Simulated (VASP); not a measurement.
# Li2S: single point with PBE

Crystal: Li2S.

```
S Li
1.0
     0.00000    5.69059    5.69059
     5.69059    0.00000    5.69059
     5.69059    5.69059    0.00000
S Li
8 16
Cartesian
  0.0413 0.0426 0.0041
  2.8405 2.9908 0.0267
  2.8981 0.0602 2.8239
  5.7178 2.8126 2.8901
  -0.0546 2.8373 2.8700
  2.7778 5.7202 2.8468
  2.8070 2.8281 5.6858
  5.6890 5.6230 5.7325
  1.4618 1.1236 1.1680
  4.4593 4.2543 4.3793
  4.5085 4.3459 1.4719
  6.7002 7.1619 4.1225
  4.1453 1.5211 4.4396
  6.8837 4.1921 7.0449
  7.2445 4.1344 4.2037
  9.9863 7.2766 6.9458
  1.3808 4.2406 4.4171
  4.3113 7.0982 7.1020
  4.2250 6.9014 4.2160
  7.2771 9.8951 7.0207
  4.1980 3.9232 7.1217
  7.1133 7.1708 9.8053
  7.1917 7.0913 7.1462
  10.1725 10.0153 9.9028
```

- Program: VASP 6.6.1
- Task: single point
- Functional: PBE
- Potentials or basis: VASP PAW PBE potentials, release 64 (S, Li_sv)
- Cutoff: 520 eV
- k mesh: 2 × 2 × 2
- Occupations: fermi-dirac, width 0.086 eV
- Spin: no spin polarisation
- Dipole correction: no
- Further INCAR settings: LREAL = Auto; ALGO = Normal; EDIFF = 1e-06; NBANDS = 66

- Largest force: 1.605 eV/Å
- Band gap on the k mesh: 2.72 eV

Forces in eV/Å, atoms in the order of the input:
```
S   -0.502 -0.388 -0.493
S    0.382 -0.781 -0.022
S   -0.272 -0.409 -0.041
S   -0.074  0.302 -0.339
S   -0.279  0.093 -0.532
S    0.390 -0.453 -0.034
S   -0.218  0.009 -0.212
S   -0.179  0.424 -0.276
Li   0.885  1.071  0.786
Li  -0.471 -0.108 -0.379
Li  -0.711 -0.123  0.062
Li   1.243 -0.863  0.537
Li   0.220 -0.516 -0.911
Li   0.781 -0.055  0.265
Li   0.023  0.556 -0.031
Li   0.066 -0.868  0.674
Li   0.341  0.193 -0.663
Li  -0.163  0.079  0.048
Li  -0.318  0.521  0.214
Li  -0.352  0.263  0.642
Li   0.054  1.300  0.283
Li   0.188 -0.161  0.443
Li  -0.249 -0.156 -0.171
Li  -0.785  0.070  0.149
```

Levels at points of the mesh, in eV from the valence-band top:
```tsv
k point	band 44	band 45	band 46	band 47	band 48	band 49	band 50	band 51	band 52	band 53
(0.00, 0.00, 0.00)	-0.49	-0.47	-0.20	-0.08	0.00	2.72	3.16	3.27	3.97	5.47
(0.50, 0.00, 0.00)	-0.91	-0.68	-0.48	-0.40	-0.22	4.10	4.44	4.56	4.64	4.67
(0.00, 0.50, 0.00)	-0.89	-0.54	-0.38	-0.34	-0.21	4.24	4.39	4.44	4.60	4.88
(0.00, 0.00, 0.50)	-0.98	-0.74	-0.54	-0.39	-0.14	4.04	4.41	4.42	4.63	4.83
(0.50, 0.50, 0.50)	-0.81	-0.66	-0.54	-0.32	-0.14	4.10	4.41	4.47	4.54	4.95
(0.50, 0.50, 0.00)	-0.85	-0.68	-0.66	-0.58	-0.53	4.23	4.55	4.96	5.13	5.52
(0.00, 0.50, 0.50)	-0.95	-0.90	-0.87	-0.41	-0.32	4.26	4.57	4.90	5.15	5.62
(0.50, 0.00, 0.50)	-0.87	-0.75	-0.68	-0.51	-0.47	4.26	4.54	4.98	5.06	5.56
```

It took 2.7 min on 1 thread of Intel(R) Xeon(R) 6975P-C (Granite Rapids), with other jobs on the host, peak memory 0.5 GiB.

Caveat: the k points lie up to 0.48 Å⁻¹ apart; the atoms stand as in a frame of molecular dynamics; the structure was generated, so it needn't be the stable form of Li2S; forces of over 1 eV/Å act on the atoms, so gaps and moduli don't describe the material at rest.
